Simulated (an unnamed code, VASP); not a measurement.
**Two plane-wave programs on ScIn3As2**

INCAR

```
SYSTEM = ScIn3As2
ALGO = Fast ; EDIFF = 1E-7
EDIFFG = -0.04 ; ENCUT = 600
GGA = PE ; IBRION = 2
ISIF = 3 ; ISMEAR = 0
LASPH = .TRUE. ; LCHARG = .FALSE.
LREAL = .FALSE. ; LWAVE = .FALSE.
NELM = 100 ; NSW = 90
PREC = Accurate ; SIGMA = 0.1
```

Contents of KPOINTS:

```
k-points
0
G
  6 6 4
  0 0 0
```

File POSCAR:

```
ScIn3As2
1.0
    5.7081482661      0.0000000000      0.0000000000
   -2.8540741331      4.9434014070      0.0000000000
    0.0000000000      0.0000000000      5.2320775407
Sc In As
1 3 2
Direct
    0.0000000000      0.0000000000      0.8628541015
    0.5000000000      0.5000000000      0.4681690252
    0.5000000000      0.0000000000      0.4681690252
    0.0000000000      0.5000000000      0.4681690252
    0.6666666667      0.3333333333      0.9631378864
    0.3333333333      0.6666666667      0.9631378864
```

Input for the unnamed code:

```yaml
crystal:
  lattice:
    - [5.7081482661, 0.0, 0.0]
    - [-2.8540741331, 4.943401407, 0.0]
    - [0.0, 0.0, 5.2320775407]
  atoms:
    - { symbol: Sc, position: [0.0, 0.0, 0.8628541015] }
    - { symbol: In, position: [0.5, 0.5, 0.4681690252] }
    - { symbol: In, position: [0.5, 0.0, 0.4681690252] }
    - { symbol: In, position: [0.0, 0.5, 0.4681690252] }
    - { symbol: As, position: [0.6666666667, 0.3333333333, 0.9631378864] }
    - { symbol: As, position: [0.3333333333, 0.6666666667, 0.9631378864] }
basis:
  ecutwfc: 420
kpoints:
  mp_grid: { grid: [6, 6, 4] }
hamiltonian:
  xc: pbe
scf:
  occupations: { method: gaussian, width: 0.1 }
  lower_state_search: "off"
output:
  forces: true
  stress: true
  eigenvalues: true
relax:
  adjacent_minimum: "off"
  f_tol: 0.04
  max_steps: 70
  cell: { stress_tol: 0.4 }
```

Change from the starting cell: species swapped into the ErCo3Ge2 type (P6mm, No. 183).

Alike in both runs: task relaxation of cell and atoms; functional PBE; k mesh 6 × 6 × 4; occupations gaussian, width 0.1 eV; no spin polarisation.

```csv
,VASP,unnamed code
version,VASP 6.6.1,unnamed code
potentials or method,"VASP PAW PBE potentials, release 64 (Sc_sv, In_d, As)","scalar-relativistic, plane waves, PAW"
plane-wave cutoff (eV),600,420
valence electrons in the cell,60,80
```

|  | VASP | unnamed code | unnamed code less VASP |
| --- | --- | --- | --- |
| gap on the k mesh at the Fermi level, each at its own relaxed structure (eV) | none | none | - |
| relaxed volume (Å³/atom) | 25.00 | 24.93 | -0.070 |
| relaxed length of the cell vector where the two differ most in proportion (Å) | 5.234 | 5.254 | +0.0199 |

A gap of «none» marks a metal or a gap that the smearing closes. VASP's potentials hold 60 valence electrons a cell and the unnamed code's 80, so a difference there can come from the potentials and not from the codes.

Time and hardware:

- unnamed code: 100 s of wall time on 1 thread of an Intel Xeon Platinum 8259CL (Skylake/Cascade Lake), started by `dft run input.yaml --threads 1 --pin off --max-ram 2560MiB --backend cpu --events-out ev --progress --plain --runs-dir out`.

Each time is that of a single run on a shared host, so it is rough. The unnamed code's time covers its whole relaxation, of 5 steps. The unnamed code was a development build. These times show the scale of the cost.
